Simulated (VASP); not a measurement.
A run of VASP 6.6.1 is set up as follows.

File INCAR:

```
SYSTEM = Zn48O49
PREC     = Accurate       ! precision mode
ENCUT    = 520            ! plane-wave cutoff, eV
EDIFF    = 1E-6           ! SCF threshold, eV
ISMEAR   = -1             ! smearing method
SIGMA    = 0.01           ! smearing width, eV
LREAL    = Auto         
LASPH    = .True.         ! aspherical terms in the spheres
NELM     = 120            ! most SCF steps
ALGO     = Normal         ! electronic algorithm
ISIF     = 2              ! what is computed and relaxed
LWAVE    = .False.        ! write WAVECAR
LCHARG   = .False.        ! write CHGCAR
GGA      = PE             ! functional
NBANDS   = 489            ! bands
NELECT   = 872.0        
GGA_COMPAT= .False.
```

Contents of KPOINTS:

```
regular mesh
0
Gamma
  1 1 1
  0 0 0
```

The input POSCAR:

```
Zn48O49
1.0
    9.8397449800      5.6809794100      0.0000000000
   -9.8397449800      5.6809794100      0.0000000000
    0.0000000000      0.0000000000     10.5880969600
Zn O
48 49
Direct
    0.0019232198      0.1654480415      0.2543165211
    0.1635545412     -0.0018849094      0.2543115511
    0.3354200524      0.3333463750      0.2452508728
    0.0162963087      0.3333481492      0.0078094049
    0.1727151483      0.1654082155     -0.0007215388
    0.3170936359     -0.0162480067      0.0078035619
   -0.0031661896      0.1675623008      0.7504883954
    0.1707556171      0.0032083371      0.7504872820
    0.3319626378      0.3333474356      0.7489761406
   -0.0044915574      0.3333514662      0.5018950942
    0.1676687564      0.1684015527      0.5021802153
    0.3378705926      0.0045324406      0.5018989375
   -0.0020447439      0.6646131503      0.2452443834
    0.1698259719      0.5012548763      0.2543131131
    0.3314537364      0.8302155294      0.2543144146
   -0.0072753855      0.8273105201     -0.0007270729
    0.1606565696      0.6593820337     -0.0007251712
    0.3406522849      0.5012776932     -0.0007229198
    0.0014153847      0.6680748503      0.7489749114
    0.1626259551      0.4991440618      0.7504867333
    0.3365456269      0.8374191449      0.7504879692
    0.0007659986      0.8323696273      0.5021813757
    0.1657086140      0.6674240768      0.5021806549
    0.3326126832      0.4982938993      0.5021817006
    0.4984769432      0.1651363796      0.2399380386
    0.6666884137      0.0020733060      0.2452627864
    0.8349037668      0.3333481375      0.2399292801
    0.5124242728      0.3333562583     -0.0113821237
    0.6666929518      0.1790466974     -0.0113517669
    0.8346312940      0.0073127786     -0.0007171258
    0.5103592183      0.1770278227      0.7548425664
    0.6666876685     -0.0013748882      0.7489827275
    0.8230332538      0.3333610330      0.7548359310
    0.4994564820      0.3333539140      0.4914861837
    0.6666905492      0.1661163232      0.4915057838
    0.8316382236     -0.0007228195      0.5021848972
    0.4987803626      0.6685791632      0.2543181157
    0.6666893220      0.5015664821      0.2399048529
    0.8346008155      0.8364891850      0.2543169730
    0.4987433094      0.8393679364     -0.0007167677
    0.6666879940      0.6829766313      0.0078184839
    0.8209386140      0.4876010685     -0.0113924354
    0.5008934511      0.6634954100      0.7504872258
    0.6666922220      0.4897169471      0.7548213359
    0.8324857250      0.8292920968      0.7504864270
    0.5017392374      0.8343284769      0.5021837862
    0.6666895434      0.6621689799      0.5018835081
    0.8339238854      0.5005882115      0.4914770597
   -0.0009270729      0.1663531945      0.4433785018
    0.1673101244      0.0009666176      0.4433739379
    0.3295252340      0.3333490265      0.4340565511
    0.0070339022      0.3333496669      0.1971651343
    0.1669313713      0.1648546073      0.1895250274
    0.3263501502     -0.0069894693      0.1971591769
    0.0065435789      0.1658156760      0.9395228543
    0.1593085336     -0.0065066094      0.9395230720
    0.3370501511      0.3333422292      0.9387094334
   -0.0061768367      0.3333521344      0.6917846243
    0.1629604570      0.1662730083      0.6906740298
    0.3395565061      0.0062192846      0.6917854823
    0.0038559554      0.6705166545      0.4340498179
    0.1660693515      0.5003470414      0.4433757032
    0.3343055729      0.8339704849      0.4433764606
   -0.0020460103      0.8331044883      0.1895206117
    0.1664472003      0.6646132732      0.1895221016
    0.3354254839      0.5018396657      0.1895242127
   -0.0036821313      0.6629728770      0.9387069429
    0.1740714788      0.5008763593      0.9395218927
    0.3268330559      0.8259641841      0.9395230803
    0.0033395821      0.8370780677      0.6906753207
    0.1704183790      0.6700014141      0.6906744300
    0.3300396866      0.5004259809      0.6906756695
    0.4996640803      0.1663220042      0.4310087601
    0.6666895995     -0.0038100236      0.4340690035
    0.8337150878      0.3333460623      0.4310035750
    0.5000123956      0.3333419204      0.1850306989
    0.6666874905      0.1666688773      0.1850453779
    0.8351829485      0.0020868117      0.1895296273
    0.4778109844      0.1444477772      0.9584440138
    0.6666875528      0.0036952656      0.9387177677
    0.8555765597      0.3333167506      0.9584567277
    0.4877358870      0.3333519459      0.6745442482
    0.6666882685      0.1544072189      0.6745688008
    0.8337639518     -0.0032958716      0.6906781542
    0.4996886315      0.6657327151      0.4433802265
    0.6666874120      0.5003789348      0.4309883318
    0.8336898718      0.8327335117      0.4433794246
    0.4981945834      0.8335919287      0.1895299972
    0.6666898663      0.6737029315      0.1971757027
    0.8333624710      0.5000163198      0.1850267315
    0.4991508708      0.6731998223      0.9395207095
    0.6666805308      0.5222696002      0.9584927742
    0.8342252121      0.8407363239      0.9395205531
    0.4996139700      0.8296275320      0.6906770853
    0.6666898352      0.6604927857      0.6917790140
    0.8456473448      0.5123112143      0.6745327143
    0.6667069334      0.3334093022     -0.1607612430
```

Potentials or basis: VASP PAW PBE potentials, release 64 (Zn, O).

The run is started by

```bash
$ cat potpaw_PBE.64/Zn/POTCAR potpaw_PBE.64/O/POTCAR > POTCAR
$ mpirun -np 1 vasp_gam > vasp.out
```

Problem. Estimate the largest force.

Solution. 0.083 eV/Å.

Forces in eV/Å, atoms in the order of the input:
```
Zn   0.007 -0.004  0.005
Zn  -0.007 -0.004  0.005
Zn  -0.003 -0.001 -0.002
Zn   0.033  0.019  0.013
Zn   0.003  0.005  0.006
Zn   0.000 -0.039  0.013
Zn  -0.002 -0.003  0.000
Zn  -0.001  0.003  0.000
Zn  -0.014 -0.008  0.010
Zn   0.003  0.002 -0.001
Zn   0.001  0.000  0.000
Zn   0.000 -0.004 -0.001
Zn   0.000  0.003 -0.002
Zn   0.000  0.008  0.005
Zn   0.007 -0.004  0.005
Zn   0.003 -0.005  0.006
Zn  -0.003 -0.005  0.006
Zn   0.006  0.000  0.006
Zn   0.000  0.017  0.010
Zn  -0.004 -0.001  0.000
Zn   0.001  0.003  0.000
Zn   0.000 -0.001 -0.001
Zn   0.000 -0.001  0.000
Zn   0.001  0.001 -0.001
Zn   0.000 -0.004 -0.001
Zn   0.003 -0.002 -0.002
Zn   0.004  0.002  0.000
Zn  -0.004 -0.003  0.001
Zn   0.004 -0.003  0.001
Zn  -0.006  0.000  0.006
Zn   0.000 -0.052 -0.017
Zn   0.014 -0.008  0.010
Zn   0.045  0.026 -0.017
Zn   0.003  0.002 -0.019
Zn  -0.003  0.002 -0.019
Zn  -0.001  0.001 -0.001
Zn  -0.007 -0.004  0.005
Zn  -0.004  0.002  0.000
Zn   0.000  0.008  0.005
Zn  -0.003  0.005  0.006
Zn  -0.033  0.019  0.013
Zn   0.000  0.005  0.001
Zn   0.002 -0.003  0.000
Zn  -0.045  0.026 -0.017
Zn   0.004 -0.001  0.000
Zn  -0.001  0.000 -0.001
Zn  -0.003  0.002 -0.001
Zn   0.000 -0.004 -0.019
O   -0.003  0.003  0.003
O    0.004  0.000  0.003
O   -0.001 -0.001 -0.003
O   -0.008 -0.004  0.000
O    0.000 -0.001 -0.003
O    0.000  0.010 -0.001
O    0.001  0.002 -0.003
O    0.001 -0.001 -0.004
O    0.014  0.008  0.007
O   -0.014 -0.008  0.005
O   -0.006 -0.003  0.005
O    0.000  0.016  0.004
O    0.000  0.002 -0.003
O    0.002 -0.004  0.003
O   -0.004  0.000  0.003
O    0.000  0.001 -0.003
O    0.000  0.001 -0.003
O    0.000  0.000 -0.003
O    0.000 -0.015  0.007
O    0.002  0.000 -0.003
O   -0.001 -0.001 -0.003
O    0.001  0.006  0.005
O    0.000  0.006  0.005
O   -0.005 -0.003  0.005
O    0.000  0.006 -0.009
O    0.002 -0.001 -0.003
O   -0.005 -0.002 -0.008
O   -0.002 -0.001 -0.025
O    0.002 -0.001 -0.025
O    0.001  0.000 -0.003
O   -0.001  0.013 -0.025
O   -0.013  0.007  0.007
O   -0.012 -0.007 -0.025
O    0.020  0.011  0.014
O   -0.020  0.011  0.013
O    0.005 -0.003  0.005
O    0.003  0.003  0.003
O    0.005 -0.002 -0.009
O   -0.002 -0.004  0.003
O    0.000 -0.001 -0.003
O    0.008 -0.004  0.000
O    0.000  0.002 -0.025
O   -0.001  0.002 -0.003
O    0.011 -0.006 -0.023
O   -0.002  0.000 -0.003
O    0.005 -0.003  0.005
O    0.014 -0.008  0.004
O    0.000 -0.023  0.014
O    0.001 -0.001  0.083
```

Caveat: the k points lie up to 0.64 Å⁻¹ apart; the cell carries a net charge on a neutralising background, which shifts energy and pressure.

The PBE single point behind this (97 atoms in its input) took 71 min of wall time on one MPI rank of Intel Xeon 8259CL. The host was shared with other jobs.
